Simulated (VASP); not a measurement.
Wanted: the native input for a VASP 6.6.1 run.

| Property | Result |
| --- | --- |
| Task | single point |
| Functional | LDA |
| Potentials or basis | VASP PAW LDA potentials, release 64 (Ta_pv, N) |
| Cutoff | 520 eV |
| k mesh | 18 × 18 × 10 |
| Occupations | gaussian, width 0.15 eV |
| Spin | no spin polarisation |
| Dipole correction | no |
| Further INCAR settings | ALGO = Normal; EDIFF = 1e-07; NBANDS = 20 |

The structure of Ta2N lies in POSCAR:

```
Ta2N
1.0
    3.0585907486      0.0000000000      0.0000000000
   -1.5292953743      2.6488172880      0.0000000000
    0.0000000000      0.0000000000      4.4135464502
Ta N
2 1
Direct
    0.6666666667      0.3333333333      0.7466885012
    0.3333333333      0.6666666667      0.2533114988
    0.0000000000      0.0000000000      0.0000000000
```

These files were run (other wordings do the same):

INCAR

```
PREC = Accurate
ENCUT = 520
EDIFF = 1E-7
ISMEAR = 0
SIGMA = 0.15
LREAL = False
LASPH = True
NELM = 80
ALGO = Normal
ISIF = 2
LWAVE = False
LCHARG = True
GGA = CA
LELF = True
LVHAR = True
NBANDS = 20
```

KPOINTS

```
regular mesh
0
Gamma
  18 18 10
```

Potentials or basis: VASP PAW LDA potentials, release 64 (Ta_pv, N).

Command:

```console
$ cat potpaw_LDA.64/Ta_pv/POTCAR potpaw_LDA.64/N/POTCAR > POTCAR
$ mpirun -np 1 vasp_std > vasp.out
```

It gave:

```
Pressure               : 34.4 GPa
Largest force          : 0.019 eV/Å
Band gap on the k mesh : zero (an odd number of electrons rules out a gap without spin polarisation)
```

Caveat: the stress differs along the axes, from 26 to 51 GPa; spin-orbit coupling is left out, which moves the levels of the heavy elements.

Run time: 3.1 min on 1 thread of Intel(R) Xeon(R) Platinum 8259CL CPU @ 2.50GHz (Skylake/Cascade Lake) (shared host), peak memory 0.31 GiB.
